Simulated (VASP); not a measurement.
# Ba7Ti7CdO24 (a cell with a defect) in VASP: single point with PBEsol

Aim: the single point of Ba7Ti7CdO24 (a cell with a defect) with PBEsol.

All numbers are computed with VASP 6.6.1; they aren't measurements. Logs are shortened: lines on timing, memory, paths and dates and some standing lists are left out, and cuts for length are marked.

### Step 1. The cell of the first run

The cell holds a defect, 39 atoms: a = 7.940 Å, b = 7.940 Å, c = 7.940 Å, α = 90.00°, β = 90.00°, γ = 90.00°.

### Step 2. Single point, PBEsol, collinear spin

File INCAR:

```
SYSTEM = Ba7Ti7CdO24
ALGO     = Normal         ! electronic algorithm
EDIFF    = 1E-6           ! SCF threshold, eV
ENCUT    = 520            ! plane-wave cutoff, eV
GGA      = PS             ! functional
GGA_COMPAT= .FALSE.      
ISIF     = 2              ! what is computed and relaxed
ISMEAR   = -1             ! smearing method
ISPIN    = 2              ! spin polarisation
ISYM     = 0            
LASPH    = .TRUE.         ! aspherical terms in the spheres
LCHARG   = .FALSE.        ! write CHGCAR
LMAXMIX  = 4              ! l up to which the mixer works
LORBIT   = 11             ! projections on sites
LREAL    = Auto         
LWAVE    = .FALSE.        ! write WAVECAR
MAGMOM   = 0 0 0 0 0 0 0 0.143 0 0 0 0 0 0 0 0.143 0.143 0 0 0 0 0 0 0.143 0 0 0 0.143 0 0 0 0.143 0 0.143 0 0 0 0 0 ! initial moments
NBANDS   = 184            ! bands
NELECT   = 311.0        
NELM     = 200            ! most SCF steps
NUPDOWN  = 1.0            ! fixed moment
PREC     = Accurate       ! precision mode
SIGMA    = 0.05           ! smearing width, eV
```

File KPOINTS:

```
Automatic mesh
0
Gamma
  1 1 1
  0.25 0.25 0.25
```

File POSCAR:

```
Ba7Ti7CdO24
1.0
    7.9404200000      0.0000000000      0.0000000000
    0.0000000000      7.9404200000      0.0000000000
    0.0000000000      0.0000000000      7.9404200000
Ba Cd Ti O
7 1 7 24
Direct
    0.0058640000      0.0053020000      0.0047980000
    0.0061200000      0.0054630000      0.4904040000
    0.0083640000      0.4907200000      0.0068260000
    0.0030440000      0.4922640000      0.4931320000
    0.4913290000      0.0076440000      0.0066010000
    0.4926340000      0.0031130000      0.4929420000
    0.4927220000      0.4922220000      0.0056040000
    0.4413270000      0.4428050000      0.4719950000
    0.2470790000      0.2462800000      0.7510600000
    0.2499890000      0.7506910000      0.2496220000
    0.2468350000      0.7443220000      0.7437160000
    0.7512000000      0.2497440000      0.2496690000
    0.7448830000      0.2461870000      0.7436900000
    0.7442850000      0.7440350000      0.2461310000
    0.7403370000      0.7399640000      0.7412830000
    0.2528540000      0.2521570000      0.9791940000
    0.2442240000      0.2443350000      0.5111260000
    0.2543230000      0.7419200000      0.0006230000
    0.2547310000      0.7547530000      0.5046580000
    0.7422100000      0.2537710000      0.0009260000
    0.7559160000      0.2534140000      0.5049440000
    0.7552910000      0.7546110000      0.0070500000
    0.7572760000      0.7568860000      0.5060310000
    0.9804160000      0.2499420000      0.2456950000
    0.0014920000      0.2550450000      0.7516040000
    0.0031650000      0.7473830000      0.2533990000
    0.0097640000      0.7523280000      0.7532730000
    0.5133030000      0.2628740000      0.2666670000
    0.5048790000      0.2585780000      0.7384870000
    0.5068740000      0.7508050000      0.2514810000
    0.5078410000      0.7583550000      0.7580660000
    0.2514670000      0.9798700000      0.2457370000
    0.2551240000      0.0009280000      0.7510810000
    0.2611890000      0.5123530000      0.2652010000
    0.2604560000      0.5042900000      0.7382970000
    0.7469500000      0.0024690000      0.2532670000
    0.7535510000      0.0089370000      0.7535780000
    0.7530440000      0.5062870000      0.2512960000
    0.7580060000      0.5072020000      0.7576900000
```

Potentials or basis: VASP PAW PBE potentials, release 64 (Ba_sv, Cd, Ti_sv, O).

The run is started by

```console
> cat potpaw_PBE.64/Ba_sv/POTCAR potpaw_PBE.64/Cd/POTCAR potpaw_PBE.64/Ti_sv/POTCAR potpaw_PBE.64/O/POTCAR > POTCAR
> mpirun -np 1 vasp_std > vasp.out
```

OUTCAR:

```text
SYSTEM = Ba7Ti7CdO24
   EDIFF = 1E-6
   ENCUT = 520
   GGA = PS
   ISIF = 2
   ISMEAR = -1
   ISPIN = 2
   ISYM = 0
   LASPH = .TRUE.
   LORBIT = 11
   LREAL = Auto
   NELECT = 311.0
   NELM = 200
   NUPDOWN = 1.0
   PREC = Accurate

 ion  position               nearest neighbor table
   1  0.006  0.005  0.005-  24 2.73  32 2.74  16 2.78  22 2.81  25 2.82  33 2.82  37 2.83  27 2.83
                            26 2.84  36 2.85  18 2.88  20 2.88   9 3.37  10 3.41  12 3.41  13 3.50
   2  0.006  0.005  0.490-  17 2.68  24 2.75  32 2.76  26 2.78  36 2.79  23 2.80  21 2.80  19 2.81
                            33 2.86  25 2.87  37 2.90  27 2.90  10 3.39  12 3.39   9 3.41  11 3.46
   3  0.008  0.491  0.007-  24 2.70  16 2.72  25 2.76  18 2.79  39 2.81  38 2.81  26 2.83  20 2.83
                            34 2.88  27 2.89  22 2.90  35 2.93   9 3.39  12 3.40  10 3.41  11 3.46
   4  0.003  0.492  0.493-  21 2.73  34 2.74  17 2.75  24 2.76  38 2.76  26 2.78  25 2.79  35 2.82
                            39 2.87  23 2.87  19 2.89  27 2.92  12 3.38  11 3.42   9 3.43  10 3.43
   5  0.491  0.008  0.007-  32 2.70  16 2.72  33 2.76  20 2.79  31 2.80  30 2.82  36 2.82  18 2.83
                            37 2.89  28 2.90  22 2.90  29 2.92   9 3.39  10 3.40  12 3.42  13 3.46
   6  0.493  0.003  0.493-  19 2.73  28 2.74  32 2.75  17 2.75  36 2.77  30 2.78  33 2.79  29 2.82
                            31 2.87  23 2.87  21 2.89  37 2.93  10 3.39  13 3.42   9 3.43  12 3.43
   7  0.493  0.492  0.006-  16 2.70  20 2.74  18 2.74  28 2.76  34 2.77  35 2.81  29 2.82  30 2.84
                            38 2.84  39 2.89  31 2.89  22 2.95  14 3.41  12 3.42  10 3.42   9 3.42
   8  0.441  0.443  0.472-  28 2.24  17 2.24  34 2.25  35 2.60  29 2.62   9 3.12   4 3.51   6 3.52
                             7 3.75
   9  0.247  0.246  0.751-  16 1.81  17 1.91  33 1.95  25 1.95  29 2.05  35 2.05   8 3.12   1 3.37
                             5 3.39   3 3.39   2 3.41   7 3.42   6 3.43   4 3.43
  10  0.250  0.751  0.250-  32 1.82  34 1.90  26 1.96  18 1.98  19 2.03  30 2.04   6 3.39   2 3.39
                             5 3.40   1 3.41   3 3.41   7 3.42   4 3.43
  11  0.247  0.744  0.744-  27 1.89  19 1.90  35 1.91  33 2.04  18 2.04  31 2.08   4 3.42   6 3.46
                             2 3.46   3 3.46   7 3.48   1 3.50   5 3.54
  12  0.751  0.250  0.250-  24 1.82  28 1.90  36 1.96  20 1.98  21 2.03  38 2.04   4 3.38   2 3.39
                             3 3.40   1 3.41   7 3.42   5 3.42   6 3.43
  13  0.745  0.246  0.744-  37 1.89  21 1.90  29 1.91  25 2.04  20 2.04  39 2.08   6 3.42   4 3.46
                             5 3.46   2 3.46   7 3.49   1 3.50   3 3.54
  14  0.744  0.744  0.246-  30 1.89  38 1.89  22 1.90  36 2.05  26 2.06  23 2.07   7 3.41   5 3.47
                             3 3.47   4 3.47   6 3.47   1 3.51   2 3.52
  15  0.740  0.740  0.741-  31 1.86  39 1.86  23 1.88  22 2.12  37 2.14  27 2.14   4 3.48   6 3.48
                             7 3.48   5 3.59   2 3.59   3 3.59   1 3.64
  16  0.253  0.252  0.979-   9 1.81   7 2.70   5 2.72   3 2.72   1 2.78
  17  0.244  0.244  0.511-   9 1.91   8 2.24   2 2.68   4 2.75   6 2.75
  18  0.254  0.742  0.001-  10 1.98  11 2.04   7 2.74   3 2.79   5 2.83   1 2.88
  19  0.255  0.755  0.505-  11 1.90  10 2.03   6 2.73   2 2.81   4 2.89
  20  0.742  0.254  0.001-  12 1.98  13 2.04   7 2.74   5 2.79   3 2.83   1 2.88
[... 5 lines left out ...]
  26  0.003  0.747  0.253-  10 1.96  14 2.06   4 2.78   2 2.78   3 2.83   1 2.84
  27  0.010  0.752  0.753-  11 1.89  15 2.14   1 2.83   3 2.89   2 2.90   4 2.92
  28  0.513  0.263  0.267-  12 1.90   8 2.24   6 2.74   7 2.76   5 2.90
  29  0.505  0.259  0.738-  13 1.91   9 2.05   8 2.62   6 2.82   7 2.82   5 2.92
  30  0.507  0.751  0.251-  14 1.89  10 2.04   6 2.78   5 2.82   7 2.84
  31  0.508  0.758  0.758-  15 1.86  11 2.08   5 2.80   6 2.87   7 2.89
  32  0.251  0.980  0.246-  10 1.82   5 2.70   1 2.74   6 2.75   2 2.76
  33  0.255  0.001  0.751-   9 1.95  11 2.04   5 2.76   6 2.79   1 2.82   2 2.86
  34  0.261  0.512  0.265-  10 1.90   8 2.25   4 2.74   7 2.77   3 2.88
  35  0.260  0.504  0.738-  11 1.91   9 2.05   8 2.60   7 2.81   4 2.82   3 2.93
  36  0.747  0.002  0.253-  12 1.96  14 2.05   6 2.77   2 2.79   5 2.82   1 2.85
  37  0.754  0.009  0.754-  13 1.89  15 2.14   1 2.83   5 2.89   2 2.90   6 2.93
  38  0.753  0.506  0.251-  14 1.89  12 2.04   4 2.76   3 2.81   7 2.84
  39  0.758  0.507  0.758-  15 1.86  13 2.08   3 2.81   4 2.87   7 2.89

IMPORTANT INFORMATION: All symmetrisations will be switched off!
NOSYMM: (Re-)initialisation of all symmetry stuff for point group C_1.

----------------------------------------------------------------------------------------

                                     Primitive cell

  volume of cell :     500.6456

  direct lattice vectors                    reciprocal lattice vectors
     7.940420000  0.000000000  0.000000000     0.125937923  0.000000000  0.000000000
     0.000000000  7.940420000  0.000000000     0.000000000  0.125937923  0.000000000
     0.000000000  0.000000000  7.940420000     0.000000000  0.000000000  0.125937923

  length of vectors
     7.940420000  7.940420000  7.940420000     0.125937923  0.125937923  0.125937923

  position of ions in fractional coordinates (direct lattice)
     0.005864000  0.005302000  0.004798000
     0.006120000  0.005463000  0.490404000
     0.008364000  0.490720000  0.006826000
[... 138 lines left out ...]
   TEBEG  =    0.0;   TEEND  =   0.0 temperature during run
   PSTRESS=    0.0 pullay stress
   NELECT =     311.0000    total number of electrons
   NUPDOWN=       1.0000    fix difference up-down
   EMIN   =  10.00;   EMAX   =-10.00  energy-range for DOS
   EFERMI =   0.00;   METHOD = LEGACY
   ISMEAR =    -1;   SIGMA  =   0.05  broadening in eV -4-tet -1-fermi 0-gaus
   EFERMI_NEDOS =   21; number of points for ismear=-14 and -15
   IALGO  =     38    algorithm
   IMIX   =      4    mixing-type and parameters
     AMIX     =   0.40;   BMIX     =  1.00
     AMIX_MAG =   1.60;   BMIX_MAG =  1.00
  volume/ion in A,a.u.               =      12.84        86.63
  Fermi-wavevector in a.u.,A,eV,Ry     =   1.396856  2.639674 26.547760  1.951205
  Thomas-Fermi vector in A             =   2.520169
   LORBIT       =     11    0 simple, 1 ext, 2 COOP (PROOUT), +10 PAW based schemes
   GGA     = PS    functional components
   LHFCALC =     F    Hartree Fock is set to
   AEXX    =    0.0000 exact exchange contribution
   IVDW    =     0    specifies the selected vdW correction
   LEPSILON=     F    determine dielectric tensor
   LRPA    =     F    only Hartree local field effects (RPA)
 spin polarized calculation
  energy-cutoff  :      520.00
  volume of cell :      500.65
 maximum number of plane-waves:     13475
   NGX = 29   NGY = 29   NGZ = 29

 number of electron     311.0000025 magnetization       1.0000002

 Free energy of the ion-electron system (eV)
  ---------------------------------------------------
  ext. energy  EPLUGINS =         0.00000000
  ---------------------------------------------------
  free energy    TOTEN  =      -303.85592636 eV

  energy without entropy =     -303.68721046  energy(sigma->0) =     -303.77156841

 E-fermi :   3.2206     XC(G=0): -11.4158

 val. band max:        3.1108438797   @ k =  -0.2500  -0.2500   0.2500
 cond. band min:       3.1047844614   @ k =   0.2500   0.2500   0.2500
 fundamental gap:     -0.0060594183
 Fermi energy:         3.0911981003

 spin component 1

 k-point     1 :       0.2500    0.2500    0.2500
  band No.  band energies     occupation
      1     -52.8560      1.00000
      2     -52.8541      1.00000
      3     -52.8269      1.00000
      4     -52.7951      1.00000
      5     -52.5498      1.00000
      6     -52.5386      1.00000
[... 669 lines left out ...]
    166       6.8904      0.00000
    167       6.9046      0.00000
 Fermi energy:         3.2206336414

 spin component 2

 k-point     1 :       0.2500    0.2500    0.2500
  band No.  band energies     occupation
      1     -52.8498      1.00000
      2     -52.8477      1.00000
      3     -52.8159      1.00000
      4     -52.7782      1.00000
      5     -52.5621      1.00000
      6     -52.5478      1.00000
[... 669 lines left out ...]
    166       6.8792      0.00000
    167       6.8968      0.00000
 [bands above 167 left out]

------------------------ aborting loop because EDIFF is reached ----------------------------------------

  FORCE on cell =-STRESS in cart. coord.  units (eV):
  Direction    XX          YY          ZZ          XY          YZ          ZX
  --------------------------------------------------------------------------------------
  -------------------------------------------------------------------------------------
  Total       20.4370249     20.2081675     16.9155001      2.2704754      0.6446573      0.7139850
  in kB       65.4030245     64.6706299     54.1333620      7.2660262      2.0630466      2.2849107
  external PRESSURE =      61.4023388 kB  Pullay stress =       0.0000000 kB

 VOLUME and BASIS-vectors are now :
 -----------------------------------------------------------------------------
  energy-cutoff  :      520.00
  volume of cell :      500.65
      direct lattice vectors                 reciprocal lattice vectors
     7.940420000  0.000000000  0.000000000     0.125937923  0.000000000  0.000000000
     0.000000000  7.940420000  0.000000000     0.000000000  0.125937923  0.000000000
     0.000000000  0.000000000  7.940420000     0.000000000  0.000000000  0.125937923

 POSITION                                       TOTAL-FORCE (eV/Angst)
 -----------------------------------------------------------------------------------
      0.04656      0.04210      0.03810        -0.064682     -0.066946      0.013003
      0.04860      0.04338      3.89401        -0.015390     -0.010371      0.073419
      0.06641      3.89652      0.05420        -0.042873      0.129429      0.017862
      0.02417      3.90878      3.91568        -0.026538      0.095979      0.021085
      3.90136      0.06070      0.05241         0.130275     -0.035758      0.025247
      3.91172      0.02472      3.91417         0.099669     -0.039304      0.016857
[... 31 lines left out ...]
      5.97949      4.02013      1.99540        -0.045100     -0.052592      0.002914
      6.01889      4.02740      6.01638        -0.072842     -0.106750     -0.063797
 -----------------------------------------------------------------------------------
    total drift:                               -0.043042     -0.026584      0.016693

  FREE ENERGIE OF THE ION-ELECTRON SYSTEM (eV)
  ---------------------------------------------------
  free  energy   TOTEN  =      -303.8559263639 eV

  energy  without entropy=     -303.6872104608  energy(sigma->0) =     -303.77156841

 total charge

# of ion       s       p       d       tot
------------------------------------------
    1        2.004   5.637   0.347   7.988
    2        2.005   5.638   0.358   8.001
    3        2.005   5.636   0.353   7.993
    4        2.006   5.640   0.360   8.006
    5        2.005   5.636   0.353   7.993
    6        2.006   5.640   0.359   8.005
[... 31 lines left out ...]
   38        1.567   3.448   0.000   5.014
   39        1.566   3.444   0.000   5.010
--------------------------------------------------
tot         67.627 166.174  24.950 258.751

 magnetization (x)

# of ion       s       p       d       tot
------------------------------------------
    1       -0.000   0.000  -0.002  -0.002
    2       -0.000   0.001  -0.002  -0.002
    3       -0.000   0.001  -0.002  -0.001
    4       -0.000   0.001  -0.002  -0.001
    5       -0.000   0.001  -0.002  -0.001
    6       -0.000   0.001  -0.002  -0.001
[... 31 lines left out ...]
   38       -0.000  -0.018   0.000  -0.018
   39       -0.001  -0.047   0.000  -0.048
--------------------------------------------------
tot          0.003   0.938  -0.043   0.898
```

Wall time 54 min (1 thread of AMD EPYC 7R13, shared host); peak memory 0.97 GiB.

Results:

```
Free energy                                           : -303.8559 eV
Largest force                                         : 0.249 eV/Å
Net moment                                            : 1.00 μB per cell
Site moments                                          : Ba -0.00; Cd -0.00; Ti -0.01, -0.00, +0.01, +0.02 (each value once); O +0.17, +0.24, -0.01, -0.07, -0.06, +0.18, +0.02, -0.05, -0.02 (each value once) μB
Valence electrons inside the program's atomic spheres : Ba 7.99, 8.00, 8.01 (each value once); Cd 10.17; Ti 10.46, 10.44, 10.33 (each value once); O 4.98, 4.96, 5.01, 5.02, 5.00, 4.97, 4.94 (each value once)
```

Forces in eV/Å, atoms in the order of the input:
```
Ba  -0.065 -0.067  0.013
Ba  -0.015 -0.010  0.073
Ba  -0.043  0.129  0.018
Ba  -0.027  0.096  0.021
Ba   0.130 -0.036  0.025
Ba   0.100 -0.039  0.017
Ba   0.059  0.053  0.014
Cd   0.073  0.083 -0.020
Ti  -0.026  0.002 -0.161
Ti  -0.012 -0.102 -0.035
Ti  -0.004  0.086  0.109
Ti  -0.083 -0.015 -0.036
Ti   0.083 -0.001  0.110
Ti   0.086  0.064  0.007
Ti   0.152  0.148  0.131
O    0.093  0.093  0.099
O   -0.020 -0.030  0.073
O   -0.019  0.033 -0.040
O    0.011 -0.072 -0.024
O    0.033 -0.020 -0.045
O   -0.065  0.013 -0.024
O   -0.046 -0.046 -0.066
O   -0.069 -0.070 -0.048
O    0.080  0.082  0.122
O   -0.048 -0.029  0.004
O   -0.017  0.004 -0.018
O   -0.018 -0.041 -0.056
O    0.045 -0.056 -0.068
O   -0.041  0.011 -0.022
O   -0.065 -0.031  0.007
O   -0.113 -0.080 -0.078
O    0.073  0.074  0.117
O   -0.027 -0.057  0.009
O   -0.043  0.064 -0.060
O    0.003 -0.041 -0.029
O    0.005 -0.014 -0.017
O   -0.042 -0.019 -0.061
O   -0.045 -0.053  0.003
O   -0.073 -0.107 -0.064
```

Caveat: the k points lie up to 0.40 Å⁻¹ apart; the cell carries a net charge on a neutralising background, which shifts energy and pressure; the cell is charged against a uniform background, so pressure and absolute levels hang on convention; the PAW data sets were made with another functional, which shifts forces and pressure a little; spin-orbit coupling is left out, which moves the levels of the heavy elements; the total moment is fixed, so each spin has its own Fermi level and the state may be an excited one.
